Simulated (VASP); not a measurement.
Here is a VASP 6.6.1 calculation.

INCAR

```
SYSTEM = Ta2N
PREC     = Accurate       ! precision mode
ENCUT    = 520            ! plane-wave cutoff, eV
EDIFF    = 1E-6           ! SCF threshold, eV
ISMEAR   = 0              ! smearing method
SIGMA    = 0.15           ! smearing width, eV
LREAL    = .False.        ! projectors in reciprocal space
LASPH    = .True.         ! aspherical terms in the spheres
NELM     = 100            ! most SCF steps
ALGO     = Normal         ! electronic algorithm
ISIF     = 2              ! what is computed and relaxed
LWAVE    = .False.        ! write WAVECAR
LCHARG   = .True.         ! write CHGCAR
GGA      = PS             ! functional
LELF     = .True.         ! ELF
LVHAR    = .True.       
NBANDS   = 50             ! bands
```

File KPOINTS:

```
Automatic mesh
0
Gamma
  12 12 8
  0 0 0
```

POSCAR

```
Ta2N
1.0
    5.1061746481      0.0000000000      0.0000000000
   -2.5530873241      4.4220769614      0.0000000000
    0.0000000000      0.0000000000      4.7652243437
Ta N
6 3
Direct
    0.6668041018      0.6668041018      0.7527922856
    0.0000000000      0.3331958982      0.7527922856
    0.3331958982      0.0000000000      0.7527922856
    0.3331958982      0.3331958982      0.2472077144
    0.0000000000      0.6668041018      0.2472077144
    0.6668041018      0.0000000000      0.2472077144
    0.6666666667      0.3333333333      0.5000000000
    0.3333333333      0.6666666667      0.5000000000
    0.0000000000      0.0000000000      0.0000000000
```

Potentials or basis: VASP PAW PBE potentials, release 64 (Ta_pv, N).

Launch:

```console
$ cat potpaw_PBE.64/Ta_pv/POTCAR potpaw_PBE.64/N/POTCAR > POTCAR
$ mpirun -np 1 vasp_std > vasp.out
```

Question: Predict the band gap on the k mesh.

Answer: Zero (an odd number of electrons rules out a gap without spin polarisation).

Question: What does it give for the pressure?

Answer: 34.8 GPa.

Question: Estimate the largest force.

Answer: 0.221 eV/Å.

Stress tensor (GPa, compression positive):
```
34.47  0.00  0.00
 0.00 34.47  0.00
 0.00  0.00 35.38
```

Caveat: the cell differs from its parent crystal (strain -0.030 along x and y, -0.030 along z); the cell stands under pressure; the PAW data sets were made with another functional, which shifts forces and pressure a little; spin-orbit coupling is left out, which moves the levels of the heavy elements.

Timing: the PBEsol single point behind this (9 atoms in its input) needed 25 min (wall time) on one MPI rank of Intel Xeon 8481C. The host was shared with other jobs.
